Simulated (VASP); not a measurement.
# Mo60S119 (a cell with a defect) in VASP: a series of runs

Runs on Mo60S119 (a cell with a defect). Level: PBE. Tasks: single point.

Everything below comes from runs of VASP 6.6.1. Logs are shortened: lines on timing, memory, paths and dates and some standing lists are left out, and cuts for length are marked.

## (1) The cell of the first run

The cell holds a defect, 179 atoms: a = 15.612 Å, b = 16.224 Å, c = 12.083 Å, α = 90.00°, β = 90.00°, γ = 90.00°.

## (2) Single point, PBE

The input, INCAR:

```
ALGO = Normal
EDIFF = 1E-6
ENCUT = 400
GGA = PE
GGA_COMPAT = False
ISIF = 2
ISMEAR = -1
LASPH = True
LCHARG = False
LREAL = Auto
LUSENCCL = False
LWAVE = False
NBANDS = 872
NELM = 120
PREC = Accurate
SIGMA = 0.01
```

The input, KPOINTS:

```
k-points
0
Gamma
  1 1 1
```

The input, POSCAR:

```
Mo60S119
1.0
   15.6116446600      0.0000001400      0.0000000000
   -0.0000001500     16.2240970400      0.0000000000
    0.0000000000      0.0000000000     12.0827026900
Mo S
60 119
Direct
    0.0011854634      0.2220969827      0.2507876820
    0.1007428777      0.0564157120      0.2508184698
    0.0001438040      0.1110943183      0.7496766437
    0.1002135314      0.2777241146      0.7492918788
    0.0006223613      0.5549685124      0.2502704964
    0.1019402563      0.3876372885      0.2483853221
[... 171 lines left out ...]
    0.8000807979      0.7776628096      0.1207592405
    0.9002202169      0.9444602579      0.1211029550
```

Potentials or basis: VASP PAW PBE potentials, release 64 (Mo_sv, S).

On the command line:

```sh
$ cat potpaw_PBE.64/Mo_sv/POTCAR potpaw_PBE.64/S/POTCAR > POTCAR
$ mpirun -np 1 vasp_gam > vasp.out
```

OUTCAR:

```text
EDIFF = 1E-6
   ENCUT = 400
   GGA = PE
   ISIF = 2
   ISMEAR = -1
   LASPH = True
   LREAL = Auto
   NELM = 120
   PREC = Accurate

 ion  position               nearest neighbor table
   1  0.001  0.222  0.251-  67 2.39  63 2.39 159 2.40 163 2.40  68 2.40  64 2.42   2 3.11   6 3.11
                            54 3.12  50 3.13  49 3.14  13 3.16
   2  0.101  0.056  0.251-  67 2.39  63 2.39  80 2.39  84 2.40  91 2.40  87 2.42   1 3.11  14 3.11
                            21 3.12  50 3.13   9 3.13  13 3.15
   3  0.000  0.111  0.750- 157 2.39  65 2.39  66 2.39  62 2.39  61 2.39 161 2.39   4 3.12  52 3.12
                            12 3.12  15 3.12  60 3.12  51 3.12
   4  0.100  0.278  0.749-  61 2.39  89 2.39  70 2.39  74 2.39  65 2.39  85 2.40  19 3.12  16 3.12
                            15 3.12   3 3.12   7 3.12  52 3.12
   5  0.001  0.555  0.250-  76 2.39  72 2.39  71 2.39  75 2.39 167 2.39 171 2.39  54 3.12  10 3.12
                            17 3.12  58 3.13  53 3.13   6 3.14
   6  0.102  0.388  0.248-  95 2.38  64 2.38  68 2.40  99 2.40  75 2.40  71 2.40  13 3.09  18 3.09
                             1 3.11  17 3.11   5 3.14  54 3.14
   7  0.000  0.444  0.749-  74 2.39 165 2.39  69 2.39 169 2.39  73 2.39  70 2.39  52 3.12   8 3.12
                            19 3.12   4 3.12  56 3.12  55 3.12
   8  0.100  0.611  0.750-  78 2.39  97 2.39  69 2.39  73 2.39  82 2.39  93 2.39   7 3.12  20 3.12
                            56 3.12  23 3.12  11 3.12  19 3.12
   9  0.000  0.889  0.251-  84 2.39 175 2.39 179 2.39  83 2.39  79 2.39  80 2.40  21 3.12  50 3.12
                            57 3.13  58 3.13  10 3.13   2 3.13
  10  0.100  0.722  0.251- 103 2.39 107 2.39  79 2.39  83 2.39  76 2.39  72 2.40  22 3.12   5 3.12
                            58 3.13   9 3.13  21 3.13  17 3.14
  11  0.000  0.778  0.750- 173 2.39  77 2.39  82 2.39  78 2.39 177 2.39  81 2.39  23 3.12  56 3.12
                            59 3.12  60 3.12   8 3.12  12 3.12
  12  0.100  0.944  0.750-  77 2.39 101 2.39  66 2.39 105 2.39  81 2.39  62 2.39  24 3.12   3 3.12
                            23 3.12  60 3.12  11 3.12  15 3.12
  13  0.203  0.224  0.246-  92 2.36  91 2.38  68 2.38  87 2.38  64 2.38  18 3.02  25 3.02   6 3.09
                            14 3.09   2 3.15   1 3.16
  14  0.300  0.058  0.249-  87 2.38 111 2.38  91 2.40 115 2.40 108 2.40 104 2.40  13 3.09  25 3.09
                             2 3.11  26 3.11  33 3.14  21 3.14
  15  0.200  0.111  0.749-  62 2.39  89 2.39  86 2.39  90 2.39  66 2.39  85 2.40  27 3.12  16 3.12
                             4 3.12  24 3.12   3 3.12  12 3.12
  16  0.300  0.278  0.749-  98 2.39 113 2.39  89 2.39  85 2.39 109 2.39  94 2.39  27 3.12  15 3.12
                            28 3.12   4 3.12  19 3.12  31 3.12
  17  0.201  0.554  0.251- 100 2.39  96 2.39  72 2.39  76 2.40  99 2.40  95 2.42  29 3.10   6 3.11
                             5 3.12  22 3.13  10 3.14  18 3.16
  18  0.300  0.385  0.245-  92 2.36  99 2.38 122 2.38  95 2.38  88 2.38  25 3.02  13 3.02   6 3.09
                            30 3.09  17 3.16  29 3.16
  19  0.200  0.444  0.749-  98 2.39  70 2.39  93 2.39  74 2.39  97 2.39  94 2.40   4 3.12  16 3.12
                            31 3.12   7 3.12  20 3.12   8 3.12
  20  0.300  0.611  0.749- 120 2.39 102 2.39  97 2.39 117 2.39  93 2.39 106 2.39  32 3.12   8 3.12
                            31 3.12  19 3.12  23 3.12  35 3.12
  21  0.200  0.889  0.251-  80 2.39  84 2.39 104 2.39 108 2.39 107 2.40 103 2.40  33 3.12   9 3.12
                             2 3.12  22 3.13  10 3.13  14 3.14
  22  0.300  0.722  0.251- 103 2.39 126 2.39 107 2.39 130 2.39 100 2.39  96 2.40  34 3.12  10 3.12
                            21 3.13  29 3.13  33 3.13  17 3.13
  23  0.200  0.778  0.750-  78 2.39 102 2.39 106 2.39  82 2.39 105 2.39 101 2.39  35 3.12  11 3.12
                            12 3.12   8 3.12  24 3.12  20 3.12
  24  0.300  0.944  0.750-  90 2.39 101 2.39 124 2.39 128 2.39 105 2.39  86 2.39  36 3.12  12 3.12
                            27 3.12  15 3.12  35 3.12  23 3.12
  25  0.397  0.224  0.246-  92 2.36 115 2.38 116 2.38 111 2.38 112 2.38  18 3.02  13 3.02  30 3.09
                            14 3.09  26 3.15  37 3.16
  26  0.499  0.056  0.251- 138 2.39 134 2.39 127 2.39 131 2.40 115 2.40 111 2.42  37 3.10  14 3.11
                            33 3.12  38 3.13  45 3.13  25 3.15
  27  0.400  0.111  0.749- 110 2.39 113 2.39  86 2.39  90 2.39 114 2.39 109 2.40  15 3.12  16 3.12
                            28 3.12  24 3.12  39 3.12  36 3.12
  28  0.500  0.278  0.749- 132 2.39 113 2.39 118 2.39 121 2.39 136 2.39 109 2.40  31 3.12  16 3.12
                            27 3.12  39 3.12  43 3.12  40 3.12
  29  0.399  0.554  0.250- 100 2.39  96 2.39 119 2.39 123 2.40 122 2.40  88 2.42  17 3.10  30 3.11
[... 180 lines left out ...]
 178  0.800  0.778  0.121-  46 2.39  58 2.39  57 2.39
 179  0.900  0.944  0.121-   9 2.39  57 2.39  50 2.39

  LATTYP: Found a simple orthorhombic cell.
 ALAT       =    12.0827026900
 B/A-ratio  =     1.2920656132
 C/A-ratio  =     1.3427539729

  Lattice vectors:

 A1 = (   0.0000000000,   0.0000000000,  12.0827026900)
 A2 = (  15.6116446600,   0.0000001400,   0.0000000000)
 A3 = (  -0.0000001500,  16.2240970400,   0.0000000000)

Analysis of symmetry for initial positions (statically):
=====================================================================
 Subroutine PRICEL returns:
 Original cell was already a primitive cell.

 Routine SETGRP: Setting up the symmetry group for a
 simple orthorhombic supercell.

 Subroutine GETGRP returns: Found  1 space group operations
 (whereof  1 operations were pure point group operations)
 out of a pool of  8 trial point group operations.

The static configuration has the point symmetry C_1 .

Analysis of symmetry for dynamics (positions and initial velocities):
=====================================================================
 Subroutine PRICEL returns:
 Original cell was already a primitive cell.

 Routine SETGRP: Setting up the symmetry group for a
 simple orthorhombic supercell.

 Subroutine GETGRP returns: Found  1 space group operations
 (whereof  1 operations were pure point group operations)
 out of a pool of  8 trial point group operations.

The dynamic configuration has the point symmetry C_1 .

 Subroutine INISYM returns: Found  1 space group operations
 (whereof  1 operations are pure point group operations),
 and found     1 'primitive' translations

----------------------------------------------------------------------------------------

                                     Primitive cell

  volume of cell :    3060.3654

  direct lattice vectors                    reciprocal lattice vectors
    15.611644660  0.000000140  0.000000000     0.064054750  0.000000001 -0.000000000
    -0.000000150 16.224097040  0.000000000    -0.000000001  0.061636712  0.000000000
     0.000000000  0.000000000 12.082702690     0.000000000 -0.000000000  0.082762940

  length of vectors
    15.611644660 16.224097040 12.082702690     0.064054750  0.061636712  0.082762940

  position of ions in fractional coordinates (direct lattice)
     0.001185463  0.222096983  0.250787682
     0.100742878  0.056415712  0.250818470
     0.000143804  0.111094318  0.749676644
     0.100213531  0.277724115  0.749291879
     0.000622361  0.554968512  0.250270496
     0.101940256  0.387637289  0.248385322
[... 103 lines left out ...]
     0.500007602  0.055497445  0.619430949
     0.397311055  0.115538630  0.378718166
   k-points           NKPTS =      1   k-points in BZ     NKDIM =      1   number of bands    NBANDS=    872
   number of dos      NEDOS =    301   number of ions     NIONS =    179
   total plane-waves  NPLWV = 933120
   dimension x,y,z NGX =   108 NGY =  108 NGZ =   80
   dimension x,y,z NGXF=   216 NGYF=  216 NGZF=  160
   ions per type =              60 119
   NGX,Y,Z   is equivalent  to a cutoff of  11.50, 11.07, 11.01 a.u.
   NGXF,Y,Z  is equivalent  to a cutoff of  23.00, 22.13, 22.01 a.u.
 SYSTEM =  unknown system
   PREC   = accura    normal or accurate (medium, high low for compatibility)
   ISTART =      0    job   : 0-new  1-cont  2-samecut
   ICHARG =      2    charge: 1-file 2-atom 10-const
   ISPIN  =      1    spin polarized calculation?
   LNONCOLLINEAR =      F non collinear calculations
   LSORBIT =      F    spin-orbit coupling
   LASPH  =      T    aspherical Exc in radial PAW
   ENCUT  =  400.0 eV  29.40 Ry    5.42 a.u.  25.46 26.46 19.70*2*pi/ulx,y,z
   NELM   =    120;   NELMIN=  2; NELMDL= -5     # of ELM steps
   EDIFF  = 0.1E-05   stopping-criterion for ELM
   LREAL  =      T    real-space projection
   EDIFFG = 0.1E-04   stopping-criterion for IOM
   NSW    =      0    number of steps for IOM
   IBRION =     -1    ionic relax: 0-MD 1-quasi-New 2-CG
   NFREE  =      0    steps in history (QN), initial steepest desc. (CG)
   ISIF   =      2    stress and relaxation
   ISYM   =      2    0-nonsym 1-usesym 2-fastsym
   POTIM  = 0.5000    time-step for ionic-motion
   TEBEG  =    0.0;   TEEND  =   0.0 temperature during run
   PSTRESS=    0.0 pullay stress
   NELECT =    1554.0000    total number of electrons
   NUPDOWN=      -1.0000    fix difference up-down
   EMIN   =  10.00;   EMAX   =-10.00  energy-range for DOS
   EFERMI =   0.00;   METHOD = LEGACY
   ISMEAR =    -1;   SIGMA  =   0.01  broadening in eV -4-tet -1-fermi 0-gaus
   EFERMI_NEDOS =   21; number of points for ismear=-14 and -15
   IALGO  =     38    algorithm
   IMIX   =      4    mixing-type and parameters
     AMIX     =   0.40;   BMIX     =  1.00
     AMIX_MAG =   1.60;   BMIX_MAG =  1.00
  volume/ion in A,a.u.               =      17.10       115.38
  Fermi-wavevector in a.u.,A,eV,Ry     =   1.306073  2.468120 23.209176  1.705826
  Thomas-Fermi vector in A             =   2.436899
   LORBIT       =      0    0 simple, 1 ext, 2 COOP (PROOUT), +10 PAW based schemes
   GGA     = PE    functional components
   LHFCALC =     F    Hartree Fock is set to
   AEXX    =    0.0000 exact exchange contribution
   IVDW    =     0    specifies the selected vdW correction
   LEPSILON=     F    determine dielectric tensor
   LRPA    =     F    only Hartree local field effects (RPA)
 non-spin polarized calculation
  energy-cutoff  :      400.00
  volume of cell :     3060.37
 maximum number of plane-waves:     27791
 NGX is ok and might be reduce to   108

 number of electron    1554.0000425 magnetization

 Free energy of the ion-electron system (eV)
  ---------------------------------------------------
  ext. energy  EPLUGINS =         0.00000000
  ---------------------------------------------------
  free energy    TOTEN  =     -1296.77375366 eV

  energy without entropy =    -1296.77375366  energy(sigma->0) =    -1296.77375366

 E-fermi :   8.3560     XC(G=0): -11.0797

 val. band max:        8.0663375783   @ k =   0.0000   0.0000   0.0000
 cond. band min:       8.6577066693   @ k =   0.0000   0.0000   0.0000
 fundamental gap:      0.5913690910
 Fermi energy:         8.3560219137

 k-point     1 :       0.0000    0.0000    0.0000
  band No.  band energies     occupation
      1     -53.3968      2.00000
      2     -53.3941      2.00000
      3     -53.3912      2.00000
      4     -53.3871      2.00000
      5     -53.3862      2.00000
      6     -53.3823      2.00000
[... 781 lines left out ...]
    788       9.2012      0.00000
    789       9.2273      0.00000
 [bands above 789 left out]

------------------------ aborting loop because EDIFF is reached ----------------------------------------

  FORCE on cell =-STRESS in cart. coord.  units (eV):
  Direction    XX          YY          ZZ          XY          YZ          ZX
  --------------------------------------------------------------------------------------
  -------------------------------------------------------------------------------------
  Total      116.0762891    116.6247930     92.8783559     -0.0006230     -0.0046079     -0.0021811
  in kB       60.7688217     61.0559771     48.6241272     -0.0003262     -0.0024123     -0.0011419
  external PRESSURE =      56.8163087 kB  Pullay stress =       0.0000000 kB

 VOLUME and BASIS-vectors are now :
 -----------------------------------------------------------------------------
  energy-cutoff  :      400.00
  volume of cell :     3060.37
      direct lattice vectors                 reciprocal lattice vectors
    15.611644660  0.000000140  0.000000000     0.064054750  0.000000001 -0.000000000
    -0.000000150 16.224097040  0.000000000    -0.000000001  0.061636712  0.000000000
     0.000000000  0.000000000 12.082702690     0.000000000 -0.000000000  0.082762940

 POSITION                                       TOTAL-FORCE (eV/Angst)
 -----------------------------------------------------------------------------------
      0.01851      3.60332      3.03019        -0.000874     -0.000359     -0.000665
      1.57276      0.91529      3.03056        -0.001278     -0.000725     -0.000450
      0.00225      1.80241      9.05812        -0.000068      0.000077     -0.000167
      1.56450      4.50582      9.05347        -0.000136      0.000082      0.000197
      0.00972      9.00386      3.02394         0.000092      0.000251     -0.000071
      1.59145      6.28906      3.00117         0.000135      0.000451      0.002819
[... 171 lines left out ...]
     12.49058     12.61688      1.45910         0.000074     -0.000120      0.012969
     14.05392     15.32302      1.46325         0.000099     -0.000229      0.012756
 -----------------------------------------------------------------------------------
    total drift:                               -0.006936      0.005597      0.000354

  FREE ENERGIE OF THE ION-ELECTRON SYSTEM (eV)
  ---------------------------------------------------
  free  energy   TOTEN  =     -1296.7737536637 eV

  energy  without entropy=    -1296.7737536637  energy(sigma->0) =    -1296.77375366
```

It took 8 min on 1 × NVIDIA H100 80GB with 1 thread of AMD EPYC 7R13 (Zen 3), shared host; peak memory 2.3 GiB.

What came out:

```
Free energy   : -1296.7738 eV
Pressure      : 5.7 GPa
Largest force : 0.014 eV/Å
```

Caveat: the k points lie up to 0.52 Å⁻¹ apart.

[end of part 1 of 2]
